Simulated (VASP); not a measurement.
Wanted: the native input for a VASP 6.6.1 run.

```
Task                   : single point
Functional             : PBE
Potentials or basis    : VASP PAW PBE potentials, release 64 (Ti_sv, Si, H)
Cutoff                 : 520 eV
k mesh                 : 1 × 1 × 1
Occupations            : methfessel-paxton, width 0.1 eV
Spin                   : no spin polarisation
Dipole correction      : no
Further INCAR settings : LREAL = Auto; ALGO = Normal; EDIFF = 1e-06; NBANDS = 190
```

The structure of Ti16Si32H (a cell with a defect) lies in POSCAR:

```
Ti16Si32H
1.0
    4.8081252100      8.2721766700      0.0000000000
    4.8081252100     -8.2721766700      0.0000000000
   -4.8081252100      0.0000000000     -8.5559772500
Ti Si H
16 32 1
Direct
    0.2494022003      0.2499619618     -0.0000135168
    0.3755884314      0.1232157675      0.2510906080
    0.2501538336      0.2504013568      0.5007098277
    0.3762937504      0.1252548694      0.7517677036
    0.2484603181      0.7482610352     -0.0012719310
    0.3766904144      0.6260372616      0.2521643086
    0.2462631774      0.7461329447      0.4974641762
    0.3767313032      0.6271260173      0.7523500897
    0.7476776016      0.2479588954     -0.0028029755
    0.8748798420      0.1250588865      0.2509463955
    0.7482230325      0.2467591946      0.4988000133
    0.8786260272      0.1284184234      0.7537727372
    0.7485675154      0.7495369922     -0.0007136021
    0.8763139681      0.6244796125      0.2499069731
    0.7504241082      0.7487831075      0.4998895027
    0.8771478818      0.6256889055      0.7512197403
    0.4118232839      0.0859307492      0.0003015600
    0.0886822365      0.4157617312      0.0008416212
    0.0346389839      0.4559776826      0.2483261709
    0.2120244672      0.2879811599      0.2507627876
    0.4142882015      0.0904684428      0.5026970085
    0.0870466140      0.4138544494      0.5010319039
    0.0376561097      0.4602475086      0.7501505632
    0.2143924231      0.2906886656      0.7520676221
    0.4132370391      0.5857904375      0.0004611275
    0.0863564223      0.9131744124     -0.0002795262
    0.0375278666      0.9627426128      0.2517196599
    0.1949415841      0.7917936440      0.2430453529
    0.4129020295      0.5823521282      0.5010312700
    0.0853403446      0.9132218523      0.5005490203
    0.0382238726      0.9620562811      0.7514006719
    0.2151416683      0.7914018944      0.7529043520
    0.9119095947      0.0849031331      0.0001460567
    0.5852995539      0.4130793079     -0.0001002661
    0.5388456225      0.4604855089      0.2511062365
    0.7108702515      0.2885132339      0.2501933042
    0.9191453697      0.0876338678      0.5015133319
    0.5867901953      0.4132614202      0.5002609888
    0.5374002047      0.4618395277      0.7514164220
    0.7131858522      0.2883485659      0.7496483845
    0.9057305976      0.5803359984     -0.0046453239
    0.5879815456      0.9137472157     -0.0009214459
    0.5392329083      0.9619182967      0.2479352362
    0.7128457617      0.7882939574      0.2509937492
    0.9116558636      0.5840341352      0.4983620692
    0.6038513548      0.9196685873      0.5012159852
    0.5383037527      0.9597720515      0.7478868379
    0.7134466935      0.7892561375      0.7511966737
    0.3593400615      0.7917167574      0.3755375642
```

One way to write it, as run:

INCAR

```
  ALGO = Normal
  EDIFF = 1E-6
  ENCUT = 520
  GGA = PE
  ISIF = 2
  ISMEAR = 1
  LASPH = True
  LCHARG = False
  LREAL = Auto
  LWAVE = False
  NBANDS = 190
  NELM = 60
  PREC = Accurate
  SIGMA = 0.1
```

KPOINTS

```
k-points
0
Gamma
  1 1 1
```

Potentials or basis: VASP PAW PBE potentials, release 64 (Ti_sv, Si, H).

Run with:

```console
$ cat potpaw_PBE.64/Ti_sv/POTCAR potpaw_PBE.64/Si/POTCAR potpaw_PBE.64/H/POTCAR > POTCAR
$ mpirun -np 1 vasp_gam > vasp.out
```

It gave:

```yaml
Pressure: -0.8 GPa
Largest_force: 0.020 eV/Å
Band_gap_on_the_k_mesh: zero (an odd number of electrons rules out a gap without spin polarisation)
```

Caveat: the k points lie up to 0.84 Å⁻¹ apart, too coarse for converged energies and pressures of a metal; an odd number of electrons without spin polarisation forces a metal; a magnetic or distorted state may lie lower.

Run time: 2.7 min on 1 thread of AMD EPYC 9R45 96-Core Processor (Zen 5), on a shared host, peak memory 0.77 GiB.
